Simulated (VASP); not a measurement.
A run of VASP 6.6.1 is set up as follows.

The input POSCAR:

```
TaN
1.0
    0.0000000000      2.1921251055      2.1921251055
    2.1921251055      0.0000000000      2.1921251055
    2.1921251055      2.1921251055      0.0000000000
Ta N
1 1
Direct
    0.0000000000      0.0000000000      0.0000000000
    0.5000000000      0.5000000000      0.5000000000
```

INCAR.step1

```
SYSTEM = TaN
PREC = Accurate ; ENCUT = 520
EDIFF = 1E-6 ; ISMEAR = 0
SIGMA = 0.1 ; LREAL = .FALSE.
LASPH = .TRUE. ; NELM = 120
ALGO = Normal ; ISIF = 2
LWAVE = .FALSE. ; LCHARG = .TRUE.
LMAXMIX = 4 ; GGA = PE
IVDW = 12 ; NBANDS = 15
GGA_COMPAT = .FALSE. ; NEDOS = 2001
LORBIT = 11
```

File KPOINTS.step1:

```
regular mesh
0
G
  16 16 16
  0 0 0
```

File INCAR.step2:

```
SYSTEM = TaN
PREC = Accurate ; ENCUT = 520
EDIFF = 1E-6 ; ISMEAR = -5
SIGMA = 0.1 ; LREAL = .FALSE.
LASPH = .TRUE. ; NELM = 120
ALGO = Normal ; ISIF = 2
LWAVE = .FALSE. ; LCHARG = .FALSE.
LMAXMIX = 4 ; GGA = PE
IVDW = 12 ; LORBIT = 11
NEDOS = 2001 ; ICHARG = 11
GGA_COMPAT = .FALSE.
```

File KPOINTS.step2:

```
regular mesh
0
G
  24 24 24
  0 0 0
```

Potentials or basis: VASP PAW PBE potentials, release 64 (Ta_pv, N).

Launch:

```console
$ cat potpaw_PBE.64/Ta_pv/POTCAR potpaw_PBE.64/N/POTCAR > POTCAR
$ cp INCAR.step1 INCAR
$ cp KPOINTS.step1 KPOINTS
$ mpirun -np 1 vasp_std > vasp.out
$ cp INCAR.step2 INCAR
$ cp KPOINTS.step2 KPOINTS
$ mpirun -np 1 vasp_std > vasp.out
```

**Question.** What does it give for the dispersion energy per atom?

**Answer.** -0.477 eV.

The VASP run behind this (2 atoms in its input) took 1.7 min (wall time) on one MPI rank of Intel Xeon 8481C. The host was shared with other jobs, which can slow a run.
